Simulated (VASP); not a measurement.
# BaTiO3 (P4mm) in VASP: notebook

The runs below take BaTiO3 through single point, with PBE+U.

Everything below comes from runs of VASP 6.6.1. Logs are shortened: lines on timing, memory, paths and dates and some standing lists are left out, and cuts for length are marked.

## 1. The cell of the first run

It takes space group P4mm (No. 99, tetragonal). Conventional cell: a = 4.062 Å, b = 4.062 Å, c = 4.062 Å, α = 90.00°, β = 90.00°, γ = 90.00°. Ba (site symmetry 4mm) has 12 O at 2.85 to 2.89 Å and 8 Ti at 3.50 to 3.54 Å within 3.8 Å. Ti (site symmetry 4mm) has 6 O at 1.94 to 2.12 Å within 2.6 Å. O (site symmetry 4mm) has 2 Ti at 1.94 to 2.12 Å within 2.6 Å. O (site symmetry 2mm) has 2 Ti at 2.03 Å within 2.7 Å.

## 2. Single point, PBE+U (atoms displaced along a vibrational mode, the cell strained)

INCAR reads:

```
SYSTEM = BaTiO3
PREC = Accurate
ENCUT = 520
EDIFF = 1E-6
ISMEAR = 0
SIGMA = 0.05
LREAL = .FALSE.
LASPH = .TRUE.
NELM = 150
ALGO = Normal
ISIF = 2
LWAVE = .FALSE.
LCHARG = .FALSE.
LMAXMIX = 4
LDAU = .TRUE.
LDAUTYPE = 2
LDAUL = -1 2 -1
LDAUU = 0 4 0
LDAUJ = 0 0 0
LDAUPRINT = 1
GGA = PE
NBANDS = 28
```

KPOINTS reads:

```
Automatic mesh
0
G
  8 8 8
  0 0 0
```

POSCAR reads:

```
BaTiO3
1.0
    4.0622910132      0.0000000000      0.0000000000
    0.0000000000      4.0622910132      0.0000000000
    0.0000000000      0.0000000000      4.0622910132
Ba Ti O
1 1 3
Direct
    0.5002289314      0.5000000000      0.5000000000
    0.0084728830      0.0000000000      0.0000000000
    0.4862243621      0.0000000000      0.0000000000
   -0.0067695954      0.5000000000      0.0000000000
   -0.0067695954      0.0000000000      0.5000000000
```

Potentials or basis: VASP PAW PBE potentials, release 64 (Ba_sv, Ti_sv, O).

On the command line:

```bash
$ cat potpaw_PBE.64/Ba_sv/POTCAR potpaw_PBE.64/Ti_sv/POTCAR potpaw_PBE.64/O/POTCAR > POTCAR
$ mpirun -np 1 vasp_std > vasp.out
```

OUTCAR:

```text
SYSTEM = BaTiO3
   PREC = Accurate
   ENCUT = 520
   EDIFF = 1E-6
   ISMEAR = 0
   LREAL = .FALSE.
   LASPH = .TRUE.
   NELM = 150
   ISIF = 2
   GGA = PE

 ion  position               nearest neighbor table
   1  0.500  0.500  0.500-   4 2.85   5 2.85   4 2.85   5 2.85   3 2.87   3 2.87   3 2.87   3 2.87
                             4 2.89   5 2.89   4 2.89   5 2.89   2 3.50   2 3.50   2 3.50   2 3.50
   2  0.008  0.000  0.000-   3 1.94   4 2.03   5 2.03   5 2.03   4 2.03   3 2.12   1 3.50   1 3.50
                             1 3.50   1 3.50   1 3.54   1 3.54   1 3.54   1 3.54
   3  0.486  0.000  0.000-   2 1.94   2 2.12   1 2.87   1 2.87   1 2.87   1 2.87
   4  0.993  0.500  0.000-   2 2.03   2 2.03   1 2.85   1 2.85   1 2.89   1 2.89
   5  0.993  0.000  0.500-   2 2.03   2 2.03   1 2.85   1 2.85   1 2.89   1 2.89

  LATTYP: Found a simple cubic cell.
 ALAT       =     4.0622910132

  Lattice vectors:

 A1 = (   4.0622910132,   0.0000000000,   0.0000000000)
 A2 = (   0.0000000000,   4.0622910132,   0.0000000000)
 A3 = (   0.0000000000,   0.0000000000,   4.0622910132)

Analysis of symmetry for initial positions (statically):
=====================================================================
 Subroutine PRICEL returns:
 Original cell was already a primitive cell.

 Routine SETGRP: Setting up the symmetry group for a
 simple cubic supercell.

 Subroutine GETGRP returns: Found  8 space group operations
 (whereof  8 operations were pure point group operations)
 out of a pool of 48 trial point group operations.

The static configuration has the point symmetry C_4v.

Analysis of symmetry for dynamics (positions and initial velocities):
=====================================================================
 Subroutine PRICEL returns:
 Original cell was already a primitive cell.

 Routine SETGRP: Setting up the symmetry group for a
 simple cubic supercell.

 Subroutine GETGRP returns: Found  8 space group operations
 (whereof  8 operations were pure point group operations)
 out of a pool of 48 trial point group operations.

The dynamic configuration has the point symmetry C_4v.

 Subroutine INISYM returns: Found  8 space group operations
 (whereof  8 operations are pure point group operations),
 and found     1 'primitive' translations

----------------------------------------------------------------------------------------

                                     Primitive cell

  volume of cell :      67.0368

  direct lattice vectors                    reciprocal lattice vectors
     4.062291013  0.000000000  0.000000000     0.246166510  0.000000000  0.000000000
     0.000000000  4.062291013  0.000000000     0.000000000  0.246166510  0.000000000
     0.000000000  0.000000000  4.062291013     0.000000000  0.000000000  0.246166510

  length of vectors
     4.062291013  4.062291013  4.062291013     0.246166510  0.246166510  0.246166510

  position of ions in fractional coordinates (direct lattice)
     0.500228931  0.500000000  0.500000000
     0.008472883  0.000000000  0.000000000
     0.486224362  0.000000000  0.000000000
     0.993230405  0.500000000  0.000000000
     0.993230405  0.000000000  0.500000000

  ion indices of the primitive-cell ions
   primitive index   ion index
                 1           1
                 2           2
                 3           3
                 4           4
                 5           5

----------------------------------------------------------------------------------------

[... 57 lines left out ...]
   NGX,Y,Z   is equivalent  to a cutoff of  12.28, 12.28, 12.28 a.u.
   NGXF,Y,Z  is equivalent  to a cutoff of  24.55, 24.55, 24.55 a.u.
 SYSTEM =  BaTiO3
   PREC   = accura    normal or accurate (medium, high low for compatibility)
   ISTART =      0    job   : 0-new  1-cont  2-samecut
   ICHARG =      2    charge: 1-file 2-atom 10-const
   ISPIN  =      1    spin polarized calculation?
   LNONCOLLINEAR =      F non collinear calculations
   LSORBIT =      F    spin-orbit coupling
   LASPH  =      T    aspherical Exc in radial PAW
   ENCUT  =  520.0 eV  38.22 Ry    6.18 a.u.   7.55  7.55  7.55*2*pi/ulx,y,z
   NELM   =    150;   NELMIN=  2; NELMDL= -5     # of ELM steps
   EDIFF  = 0.1E-05   stopping-criterion for ELM
   LREAL  =      F    real-space projection
   EDIFFG = 0.1E-04   stopping-criterion for IOM
   NSW    =      0    number of steps for IOM
   IBRION =     -1    ionic relax: 0-MD 1-quasi-New 2-CG
   NFREE  =      0    steps in history (QN), initial steepest desc. (CG)
   ISIF   =      2    stress and relaxation
   ISYM   =      2    0-nonsym 1-usesym 2-fastsym
   POTIM  = 0.5000    time-step for ionic-motion
   TEBEG  =    0.0;   TEEND  =   0.0 temperature during run
   PSTRESS=    0.0 pullay stress
   NELECT =      40.0000    total number of electrons
   NUPDOWN=      -1.0000    fix difference up-down
   EMIN   =  10.00;   EMAX   =-10.00  energy-range for DOS
   EFERMI =   0.00;   METHOD = LEGACY
   ISMEAR =     0;   SIGMA  =   0.05  broadening in eV -4-tet -1-fermi 0-gaus
   EFERMI_NEDOS =   21; number of points for ismear=-14 and -15
   IALGO  =     38    algorithm
   IMIX   =      4    mixing-type and parameters
     AMIX     =   0.40;   BMIX     =  1.00
     AMIX_MAG =   1.60;   BMIX_MAG =  1.00
  volume/ion in A,a.u.               =      13.41        90.48
  Fermi-wavevector in a.u.,A,eV,Ry     =   1.378237  2.604490 25.844760  1.899536
  Thomas-Fermi vector in A             =   2.503317
   LORBIT       =      0    0 simple, 1 ext, 2 COOP (PROOUT), +10 PAW based schemes
 LDA+U is selected, type is set to LDAUTYPE =  2
   angular momentum for each species LDAUL =    -1    2   -1
   U (eV)           for each species LDAUU =   0.0  4.0  0.0
   J (eV)           for each species LDAUJ =   0.0  0.0  0.0
   GGA     = PE    functional components
   LHFCALC =     F    Hartree Fock is set to
   AEXX    =    0.0000 exact exchange contribution
   IVDW    =     0    specifies the selected vdW correction
   LEPSILON=     F    determine dielectric tensor
   LRPA    =     F    only Hartree local field effects (RPA)
 non-spin polarized calculation
 Gauss-broadening in eV      SIGMA  =   0.05
  energy-cutoff  :      520.00
  volume of cell :       67.04
 maximum number of plane-waves:      1856
   NGX = 15   NGY = 15   NGZ = 15

atom =   2  type =  2  l = 2

 onsite density matrix

spin component  1

  0.1045 -0.0000 -0.0000 -0.0000  0.0000
 -0.0000  0.1009 -0.0000  0.0000 -0.0000
 -0.0000 -0.0000  0.2290 -0.0000 -0.0027
 -0.0000  0.0000 -0.0000  0.1045 -0.0000
  0.0000 -0.0000 -0.0027 -0.0000  0.2321

spin component  2

  0.1045 -0.0000 -0.0000 -0.0000  0.0000
 -0.0000  0.1009 -0.0000  0.0000 -0.0000
 -0.0000 -0.0000  0.2290 -0.0000 -0.0027
 -0.0000  0.0000 -0.0000  0.1045 -0.0000
  0.0000 -0.0000 -0.0027 -0.0000  0.2321

 occupancies and eigenvectors

  o =  0.1009  v =  0.0000  1.0000  0.0000  0.0000 -0.0000  0.0000  0.0000  0.0000  0.0000  0.0000      0.0000  0.0000  0.0000  0.0000  0.0000  0.0000  0.0000  0.0000  0.0000  0.0000
  o =  0.1009  v =  0.0000  0.0000  0.0000  0.0000  0.0000  0.0000  1.0000  0.0000  0.0000 -0.0000      0.0000  0.0000  0.0000  0.0000  0.0000  0.0000  0.0000  0.0000  0.0000  0.0000
  o =  0.1045  v =  0.0000  0.0000  0.0000 -1.0000  0.0000  0.0000  0.0000  0.0000  0.0000  0.0000      0.0000  0.0000  0.0000  0.0000  0.0000  0.0000  0.0000  0.0000  0.0000  0.0000
  o =  0.1045  v =  0.0000  0.0000  0.0000  0.0000  0.0000  0.0000  0.0000  0.0000 -1.0000  0.0000      0.0000  0.0000  0.0000  0.0000  0.0000  0.0000  0.0000  0.0000  0.0000  0.0000
  o =  0.1045  v =  0.0000  0.0000  0.0000  0.0000  0.0000  1.0000  0.0000  0.0000  0.0000  0.0000      0.0000  0.0000  0.0000  0.0000  0.0000  0.0000  0.0000  0.0000  0.0000  0.0000
  o =  0.1045  v =  1.0000  0.0000  0.0000  0.0000  0.0000  0.0000  0.0000  0.0000  0.0000  0.0000      0.0000  0.0000  0.0000  0.0000  0.0000  0.0000  0.0000  0.0000  0.0000  0.0000
  o =  0.2275  v =  0.0000  0.0000  0.0000  0.0000  0.0000  0.0000 -0.0000  0.8660  0.0000  0.5000      0.0000  0.0000  0.0000  0.0000  0.0000  0.0000  0.0000  0.0000  0.0000  0.0000
  o =  0.2275  v =  0.0000 -0.0000  0.8660  0.0000  0.5000  0.0000  0.0000  0.0000  0.0000  0.0000      0.0000  0.0000  0.0000  0.0000  0.0000  0.0000  0.0000  0.0000  0.0000  0.0000
  o =  0.2336  v =  0.0000  0.0000 -0.5000  0.0000  0.8660  0.0000  0.0000  0.0000  0.0000  0.0000      0.0000  0.0000  0.0000  0.0000  0.0000  0.0000  0.0000  0.0000  0.0000  0.0000
  o =  0.2336  v =  0.0000  0.0000  0.0000  0.0000  0.0000  0.0000  0.0000 -0.5000  0.0000  0.8660      0.0000  0.0000  0.0000  0.0000  0.0000  0.0000  0.0000  0.0000  0.0000  0.0000

 number of electron      39.9999990 magnetization

 Free energy of the ion-electron system (eV)
  ---------------------------------------------------
  ext. energy  EPLUGINS =         0.00000000
  ---------------------------------------------------
  free energy    TOTEN  =       -37.34687863 eV

  energy without entropy =      -37.34687863  energy(sigma->0) =      -37.34687863

 E-fermi :   3.9619     XC(G=0): -11.0326

 val. band max:        3.6533639988   @ k =   0.5000   0.5000   0.5000
 cond. band min:       5.7848978379   @ k =   0.0000   0.0000   0.0000
 fundamental gap:      2.1315338391
 Fermi energy:         3.9618949544

 k-point     1 :       0.0000    0.0000    0.0000
  band No.  band energies     occupation
      1     -54.2624      2.00000
      2     -30.4162      2.00000
      3     -30.4025      2.00000
      4     -30.4025      2.00000
      5     -21.2999      2.00000
      6     -13.2125      2.00000
[... 733 lines left out ...]
     27      11.6110      0.00000
     28      11.9230      0.00000

 [... further k-points ...]

------------------------ aborting loop because EDIFF is reached ----------------------------------------

  FORCE on cell =-STRESS in cart. coord.  units (eV):
  Direction    XX          YY          ZZ          XY          YZ          ZX
  --------------------------------------------------------------------------------------
  -------------------------------------------------------------------------------------
  Total        0.2556745     -0.2059270     -0.2059270      0.0000000     -0.0000000     -0.0000000
  in kB        6.1106147     -4.9216501     -4.9216501      0.0000000     -0.0000000     -0.0000000
  external PRESSURE =      -1.2442285 kB  Pullay stress =       0.0000000 kB

 VOLUME and BASIS-vectors are now :
 -----------------------------------------------------------------------------
  energy-cutoff  :      520.00
  volume of cell :       67.04
      direct lattice vectors                 reciprocal lattice vectors
     4.062291013  0.000000000  0.000000000     0.246166510  0.000000000  0.000000000
     0.000000000  4.062291013  0.000000000     0.000000000  0.246166510  0.000000000
     0.000000000  0.000000000  4.062291013     0.000000000  0.000000000  0.246166510

 POSITION                                       TOTAL-FORCE (eV/Angst)
 -----------------------------------------------------------------------------------
      2.03208      2.03115      2.03115         0.011553      0.000000     -0.000000
      0.03442      0.00000      0.00000        -0.100957      0.000000     -0.000000
      1.97518      0.00000      0.00000         0.145706      0.000000      0.000000
      4.03479      2.03115      0.00000        -0.028151     -0.000000     -0.000000
      4.03479      0.00000      2.03115        -0.028151      0.000000      0.000000
 -----------------------------------------------------------------------------------
    total drift:                               -0.000053      0.000000     -0.000000

  FREE ENERGIE OF THE ION-ELECTRON SYSTEM (eV)
  ---------------------------------------------------
  free  energy   TOTEN  =       -37.3468786320 eV

  energy  without entropy=      -37.3468786320  energy(sigma->0) =      -37.34687863
```

Wall time 2.2 min (1 thread of Intel Xeon Platinum 8259CL at 2.50GHz (Skylake/Cascade Lake), shared host); peak memory 0.27 GiB.

What came out:

| Item | Value |
| --- | --- |
| Free energy | -37.3469 eV |
| Pressure | -0.1 GPa |
| Largest force | 0.146 eV/Å |
| Band gap on the k mesh | 2.13 eV (least direct gap 2.42 eV) |

Forces on the atoms (eV/Å):
```
Ba   0.012  0.000  0.000
Ti  -0.101  0.000  0.000
O    0.146  0.000  0.000
O   -0.028  0.000  0.000
O   -0.028  0.000  0.000
```

Eigenvalues of the final occupation matrices:
```
    site  spin  trace               eigenvalues
site 2 d     1   0.77  0.10 0.10 0.10 0.23 0.23
site 2 d     2   0.77  0.10 0.10 0.10 0.23 0.23
```

Caveat: the cell differs from its parent crystal (atoms displaced along a vibrational mode, the cell strained); spin-orbit coupling is left out, which moves the levels of the heavy elements.

## 3. Single point, PBE+U (atoms displaced along a vibrational mode, the cell strained)

INCAR reads:

```
SYSTEM = BaTiO3
  PREC = Accurate
  ENCUT = 520
  EDIFF = 1E-6
  ISMEAR = 0
  SIGMA = 0.05
  LREAL = .False.
  LASPH = .True.
  NELM = 150
  ALGO = Normal
  ISIF = 2
  LWAVE = .False.
  LCHARG = .True.
  LMAXMIX = 4
  LDAU = .True.
  LDAUTYPE = 2
  LDAUL = -1 2 -1
  LDAUU = 0 4 0
  LDAUJ = 0 0 0
  LDAUPRINT = 1
  GGA = PE
  LELF = .True.
  LVHAR = .True.
  NBANDS = 28
```

KPOINTS reads:

```
Automatic mesh
0
Gamma
  8 8 8
  0 0 0
```

POSCAR reads:

```
BaTiO3
1.0
    4.0622910132      0.0000000000      0.0000000000
    0.0000000000      4.0622910132      0.0000000000
    0.0000000000      0.0000000000      4.0622910132
Ba Ti O
1 1 3
Direct
    0.5003431908      0.5000000000      0.5000000000
    0.0127016912      0.0000000000      0.0000000000
    0.4793489537      0.0000000000      0.0000000000
   -0.0101482944      0.5000000000      0.0000000000
   -0.0101482944      0.0000000000      0.5000000000
```

Potentials or basis: VASP PAW PBE potentials, release 64 (Ba_sv, Ti_sv, O).

On the command line:

```bash
$ cat potpaw_PBE.64/Ba_sv/POTCAR potpaw_PBE.64/Ti_sv/POTCAR potpaw_PBE.64/O/POTCAR > POTCAR
$ mpirun -np 1 vasp_std > vasp.out
```

OUTCAR:

```text
SYSTEM = BaTiO3
   PREC = Accurate
   ENCUT = 520
   EDIFF = 1E-6
   ISMEAR = 0
   LREAL = .False.
   LASPH = .True.
   NELM = 150
   ISIF = 2
   GGA = PE

 ion  position               nearest neighbor table
   1  0.500  0.500  0.500-   4 2.84   5 2.84   4 2.84   5 2.84   3 2.87   3 2.87   3 2.87   3 2.87
                             4 2.90   5 2.90   4 2.90   5 2.90   2 3.49   2 3.49   2 3.49   2 3.49
   2  0.013  0.000  0.000-   3 1.90   4 2.03   5 2.03   5 2.03   4 2.03   3 2.17   1 3.49   1 3.49
                             1 3.49   1 3.49   1 3.55   1 3.55   1 3.55   1 3.55
[... 988 lines left out ...]
  -------------------------------------------------------------------------------------
  Total        0.9183503     -0.1391333     -0.1391333      0.0000000      0.0000000     -0.0000000
  in kB       21.9485515     -3.3252825     -3.3252825      0.0000000      0.0000000     -0.0000000
  external PRESSURE =       5.0993288 kB  Pullay stress =       0.0000000 kB

 VOLUME and BASIS-vectors are now :
 -----------------------------------------------------------------------------
  energy-cutoff  :      520.00
  volume of cell :       67.04
      direct lattice vectors                 reciprocal lattice vectors
     4.062291013  0.000000000  0.000000000     0.246166510  0.000000000  0.000000000
     0.000000000  4.062291013  0.000000000     0.000000000  0.246166510  0.000000000
     0.000000000  0.000000000  4.062291013     0.000000000  0.000000000  0.246166510

 POSITION                                       TOTAL-FORCE (eV/Angst)
 -----------------------------------------------------------------------------------
      2.03254      2.03115      2.03115         0.021825     -0.000000     -0.000000
      0.05160      0.00000      0.00000        -0.308461     -0.000000      0.000000
      1.94725      0.00000      0.00000         0.350338     -0.000000     -0.000000
      4.02107      2.03115      0.00000        -0.031851     -0.000000     -0.000000
      4.02107      0.00000      2.03115        -0.031851      0.000000      0.000000
 -----------------------------------------------------------------------------------
    total drift:                                0.000092     -0.000000     -0.000000

  FREE ENERGIE OF THE ION-ELECTRON SYSTEM (eV)
  ---------------------------------------------------
  free  energy   TOTEN  =       -37.3377762041 eV

  energy  without entropy=      -37.3377762041  energy(sigma->0) =      -37.33777620
```

stdout:

```text
POSCAR found type information on POSCAR BaTiO
 POSCAR found :  3 types and       5 ions
 scaLAPACK will be used
 LDA part: xc-table for (Slater+PW92), standard interpolation
 POSCAR, INCAR and KPOINTS ok, starting setup
 FFT: planning ... GRIDC
 FFT: planning ... GRID_SOFT
 FFT: planning ... GRID
 WAVECAR not read
 entering main loop
```

It took 2.4 min on 1 thread of Intel Xeon Platinum 8259CL at 2.50GHz (Skylake/Cascade Lake), shared host; peak memory 0.27 GiB.

What came out:

| Item | Value |
| --- | --- |
| Free energy | -37.3378 eV |
| Pressure | 0.5 GPa |
| Largest force | 0.350 eV/Å |
| Band gap on the k mesh | 2.16 eV (least direct gap 2.50 eV) |

Forces in eV/Å, atoms in the order of the input:
```
Ba   0.022  0.000  0.000
Ti  -0.308  0.000  0.000
O    0.350  0.000  0.000
O   -0.032  0.000  0.000
O   -0.032  0.000  0.000
```

Stress tensor (GPa, compression positive):
```
 2.19  0.00  0.00
 0.00 -0.33  0.00
 0.00  0.00 -0.33
```

Eigenvalues of the final occupation matrices:
| site | spin | trace | eigenvalues |
| --- | --- | --- | --- |
| site 2 d | 1 | 0.78 | 0.10 0.11 0.11 0.23 0.24 |
| site 2 d | 2 | 0.78 | 0.10 0.11 0.11 0.23 0.24 |

Caveat: the cell differs from its parent crystal (atoms displaced along a vibrational mode, the cell strained); spin-orbit coupling is left out, which moves the levels of the heavy elements. A k mesh can miss the band edges.

[end of part 1 of 2]
